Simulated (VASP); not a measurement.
Crystal: HfO2.

```xyz
3
Lattice="0.0000 2.5292 2.5292 2.5292 0.0000 2.5292 2.5292 2.5292 0.0000" Properties=species:S:1:pos:R:3 pbc="T T T"
Hf    0.0000    0.0000    0.0000
O     1.2646    1.2646    1.2646
O     3.7938    3.7938    3.7938
```

Base run:

| Item | Value |
| --- | --- |
| Program | VASP 6.6.1 |
| Functional | r2SCAN |
| Potentials or basis | VASP PAW PBE potentials, release 64 (Hf_pv, O) |
| Cutoff | 660 eV |
| k mesh | 6 × 6 × 6 |
| Occupations | gaussian, width 0.01 eV |
| Spin | no spin polarisation |

Its results: band gap on the k mesh 4.32 eV; pressure -4.3 GPa.

Q: The run is repeated on the same cell with these changes: dispersion from none to rVV10. What comes out?

A: Band gap on the k mesh 4.28 eV; pressure -5.7 GPa.

Dispersion adds attraction, which lowers the pressure at fixed volume.

Caveats: the cell stands under tension; the PAW data sets were made with another functional, which shifts forces and pressure a little; spin-orbit coupling is left out, which moves the levels of the heavy elements.

A k mesh can miss the band edges.

Time and hardware: of two timed runs behind this (inputs of 3 atoms), the shorter took 85 s of wall time and the longer 99 s, on one MPI rank of Intel Xeon 8481C. Of these: r2SCAN single point, 85 s. Launch command: `mpirun -np 1 vasp_std > vasp.out`. The hosts were shared with other jobs.
